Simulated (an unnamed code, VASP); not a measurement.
Mg4Se in VASP and in the unnamed code

```
Mg Se
1.0
    -3.01780    3.01780    3.01780
     3.01780   -3.01780    3.01780
     3.01780    3.01780   -3.01780
Mg Se
4 1
Direct
  0.00000 0.63058 0.00000
  0.36942 0.36942 0.36942
  0.00000 0.00000 0.63058
  0.63058 0.00000 0.00000
  0.00000 0.00000 0.00000
```

Change from the starting cell: species swapped into the GeF4 type (I-43m, No. 217).

Alike in both runs: task relaxation of cell and atoms; functional PBE; k mesh 4 × 4 × 4; occupations gaussian, width 0.1 eV; no spin polarisation.

```csv
,VASP,unnamed code
version,VASP 6.6.1,unnamed code
potentials or method,"VASP PAW PBE potentials, release 64 (Mg, Se), cutoff 600 eV","scalar-relativistic, plane waves, PAW"
valence electrons in the cell,14,56
```

The unnamed code gave:

* gap on the k mesh at the Fermi level, each at its own relaxed structure (eV): none
* relaxed volume (Å³/atom): 26.26
* relaxed cell length with the largest relative difference (Å): 5.546

Task: Which values does VASP return?

Result: gap on the k mesh at the Fermi level, each at its own relaxed structure (eV): none; relaxed volume (Å³/atom): 26.39; relaxed cell length with the largest relative difference (Å): 5.555.

A gap of «none» marks a metal or a gap that the smearing closes. VASP's potentials hold 14 valence electrons a cell and the unnamed code's 56, so a difference there can come from the potentials and not from the codes.

The k mesh is coarse, so the values compare programs but aren't converged. Noted on VASP's run: the volume moved by over 15 %.

Run times:

- unnamed code: 25 s of wall time on 1 thread of an Arm Neoverse V2, started by `dft run input.yaml --threads 1 --pin off --max-ram 2560MiB --backend cpu --events-out ev --progress --plain --runs-dir out`.

Each time is that of a single run on a host shared with other jobs, which can slow it. The unnamed code's time covers its whole relaxation, of 7 steps. The unnamed code was a development build. These times show the scale of the cost.
